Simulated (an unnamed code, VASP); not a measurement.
# NiI3 in VASP and in the unnamed code

```xyz
4
Lattice="5.5590 0.0000 0.0000 0.0000 5.5590 0.0000 0.0000 0.0000 5.5590" Properties=species:S:1:pos:R:3 pbc="T T T"
Ni    0.0000    0.0000    0.0000
I     2.7795    0.0000    0.0000
I     0.0000    0.0000    2.7795
I     0.0000    2.7795    0.0000
```

Alike in both runs: task single point; functional PBE; k mesh 6 × 6 × 6; occupations gaussian, width 0.05 eV; no spin polarisation; Hubbard terms Ni d U = 6.2 eV.

|  | VASP | unnamed code |
| --- | --- | --- |
| version | VASP 6.6.1 | unnamed code |
| potentials or method | VASP PAW PBE potentials, release 64 (Ni, I) | scalar-relativistic, plane waves, PAW |
| plane-wave cutoff (eV) | 520 | 420 |
| valence electrons in the cell | 31 | 69 |

```csv
,VASP,unnamed code,unnamed code less VASP
gap on the k mesh at the Fermi level (eV),none,none,-
pressure (GPa),-2.9,-2.8,+0.19
```

The programs project onto different local orbitals, so the same U acts differently, and such runs can settle in different states. A gap of «none» marks a metal or a gap that the smearing closes. VASP's potentials hold 31 valence electrons a cell and the unnamed code's 69, so a difference there can come from the potentials and not from the codes. The unnamed code's warnings: filled band counts differ across k points.

Spin-orbit coupling is off throughout.

Run times:

- unnamed code: 8 s of wall time on 2 threads of an Arm Neoverse V2, started by `dft run input.yaml --threads 2 --pin off --max-ram 2662MiB --backend cpu --events-out ev --progress --plain --runs-dir out`.

Each run was timed once on a shared host, so it is rough. A run may also have computed things that aren't shown. The unnamed code was a development build. These times show the scale of the cost.
